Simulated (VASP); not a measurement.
Here is a VASP 6.6.1 calculation.

File POSCAR:

```
MoS2
1.0
    3.2045863699      0.0000000000      0.0000000000
   -1.6022931850      2.7752532050      0.0000000000
    0.0000000000      0.0000000000     24.5200000000
S Mo
2 1
Direct
    0.6666666667      0.3333333333      0.3088992519
    0.6666666667      0.3333333333      0.4349726478
    0.3333333333      0.6666666667      0.3719232620
```

INCAR.step1

```
PREC = Accurate
ENCUT = 440
ISMEAR = 0
SIGMA = 0.04
LREAL = False
LASPH = True
NELM = 120
LDIPOL = True
IDIPOL = 3
DIPOL = 0.5 0.5 0.372
NBANDS = 20
GGA = PE
ALGO = Normal
EDIFF = 1E-5
LWAVE = True
LCHARG = False
GGA_COMPAT = False
NELMDL = -8
```

INCAR.step2

```
PREC = Accurate
ENCUT = 440
EDIFF = 1E-6
ISMEAR = 0
SIGMA = 0.04
LREAL = False
LASPH = True
NELM = 120
ALGO = Normal
ISIF = 2
LWAVE = False
LCHARG = False
LDIPOL = True
IDIPOL = 3
DIPOL = 0.5 0.5 0.372
METAGGA = R2SCAN
LMIXTAU = True
LUSE_VDW = True
IVDW_NL = 2
BPARAM = 11.95
CPARAM = 0.0093
NBANDS = 20
ISTART = 1
GGA_COMPAT = False
```

The input KPOINTS:

```
Automatic mesh
0
Gamma
  12 12 1
```

Potentials or basis: VASP PAW PBE potentials, release 64 (S, Mo_sv).

Command:

```sh
$ cat potpaw_PBE.64/S/POTCAR potpaw_PBE.64/Mo_sv/POTCAR > POTCAR
$ cp INCAR.step1 INCAR
$ mpirun -np 1 vasp_std > vasp.out
$ cp INCAR.step2 INCAR
$ mpirun -np 1 vasp_std > vasp.out
```

**Question.** Estimate the largest force.

**Answer.** 0.014 eV/Å.

**Question.** Predict the band gap on the k mesh.

**Answer.** 1.53 eV (least direct gap 1.70 eV).

Forces on the atoms (eV/Å):
```
S    0.000  0.000 -0.014
S    0.000  0.000  0.005
Mo   0.000  0.000  0.010
```

Caveat: the PAW data sets were made with another functional, which shifts forces and pressure a little.

Timing: the VASP run behind this (3 atoms in its input) took 13 min of wall time on one MPI rank of Intel Xeon 8259CL. The host was shared with other jobs.
